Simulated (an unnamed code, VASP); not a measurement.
# Os: VASP beside the unnamed code

INCAR

```
SYSTEM = Os
PREC = Accurate ; ENCUT = 520
EDIFF = 1E-7 ; ISMEAR = -1
SIGMA = 0.05 ; LREAL = .FALSE.
LASPH = .TRUE. ; NELM = 100
ALGO = Normal ; ISIF = 2
LWAVE = .FALSE. ; LCHARG = .FALSE.
GGA = CA ; NBANDS = 10
```

KPOINTS

```
regular mesh
0
G
  17 17 17
  0 0 0
```

POSCAR

```
Os
1.0
    2.2131537804      0.0000000000      0.0000000000
    0.0000000000      2.2131537804      0.0000000000
    0.0000000000      0.0000000000      2.2131537804
Os
1
Direct
    0.0000000000      0.0000000000      0.0000000000
```

Input for the unnamed code:

```yaml
crystal:
  lattice:
    - [2.2131537804, 0.0, 0.0]
    - [0.0, 2.2131537804, 0.0]
    - [0.0, 0.0, 2.2131537804]
  atoms:
    - { symbol: Os, position: [0.0, 0.0, 0.0] }
kpoints:
  mp_grid: { grid: [17, 17, 17] }
scf:
  occupations: { method: fermi_dirac, width: 0.05 }
hamiltonian:
  xc: lda
  pseudopotentials: { kind: paw, source: dft }
output:
  forces: true
  stress: true
  eigenvalues: true
  write_density: true
  write_potential: true
  elf: true
  volumetric_format: npy
```

Change from the starting cell: volume scaled by 0.68, PAW files, source dft.

Alike in both runs: task single point; functional LDA; k mesh 17 × 17 × 17; occupations fermi-dirac, width 0.05 eV; no spin polarisation.

|  | VASP | unnamed code |
| --- | --- | --- |
| version | VASP 6.6.1 | unnamed code |
| potentials or method | VASP PAW LDA potentials, release 64 (Os) | PAW with other files of the unnamed code's library (source dft), scalar-relativistic |
| plane-wave cutoff (eV) | 520 | 480 |
| valence electrons in the cell | 8 | 16 |

The unnamed code gave:

```
pressure (GPa) : 284.1
```

Q: What did VASP give for the same quantities?

A: Pressure (GPa): 283.8.

LDA's correlation is that of Perdew and Zunger in VASP and of Perdew and Wang (1992) in the unnamed code. Both programs put the cell under a high pressure, so it lies far from rest at this level. VASP's potentials hold 8 valence electrons a cell and the unnamed code's 16, so a difference there can come from the potentials and not from the codes.

Neither program's run includes spin-orbit coupling. Noted on VASP's run: the cell as given lies far from equilibrium.

Cost of the runs:

|  | VASP | unnamed code |
| --- | --- | --- |
| wall time | not given | 2.2 s |
| run on | 1 core | 1 thread |
| processor | AMD EPYC 9R45 (Zen 5) | Arm Neoverse V1 |
| launch command | `mpirun -np 1 vasp_std > vasp.out` | `dft run input.yaml --threads 1 --pin off --max-ram 2048MiB --backend cpu --events-out ev --progress --plain --runs-dir out` |

Each run was timed once on a shared host, so it is rough. A run may also have computed things that aren't shown. The unnamed code was a development build.
